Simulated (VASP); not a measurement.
A run of VASP 6.6.1:

Contents of INCAR:

```
ALGO = Normal
EDIFF = 1E-7
ENCUT = 520
GGA = PS
ISIF = 2
ISMEAR = 0
LASPH = True
LCHARG = False
LREAL = False
LWAVE = False
NBANDS = 33
NELM = 100
PREC = Accurate
SIGMA = 0.1
```

The input KPOINTS:

```
k-points
0
Gamma
  12 12 12
```

The input POSCAR:

```
TaN
1.0
    5.1659735673      0.0000000000      0.0000000000
   -2.5829867836      4.4738643445      0.0000000000
    0.0000000000      0.0000000000      2.9249572503
Ta N
3 3
Direct
    0.3333333333      0.6666666667      0.5000000000
    0.6666666667      0.3333333333      0.5000000000
    0.0000000000      0.0000000000      0.0000000000
    0.3933709401      0.0000000000      0.0000000000
    0.6066290599      0.6066290599      0.0000000000
    0.0000000000      0.3933709401      0.0000000000
```

Potentials or basis: VASP PAW PBE potentials, release 64 (Ta_pv, N).

Launch:

```bash
$ cat potpaw_PBE.64/Ta_pv/POTCAR potpaw_PBE.64/N/POTCAR > POTCAR
$ mpirun -np 1 vasp_std > vasp.out
```

Hardware: 1 thread of Intel(R) Xeon(R) 6975P-C (Granite Rapids), on a shared host.

Question: How long does it take, and how much memory?

Answer: It took 120 s on 1 thread of Intel(R) Xeon(R) 6975P-C (Granite Rapids) (shared host), peak memory 0.35 GiB. Counts: scf iterations 14, k points 133.
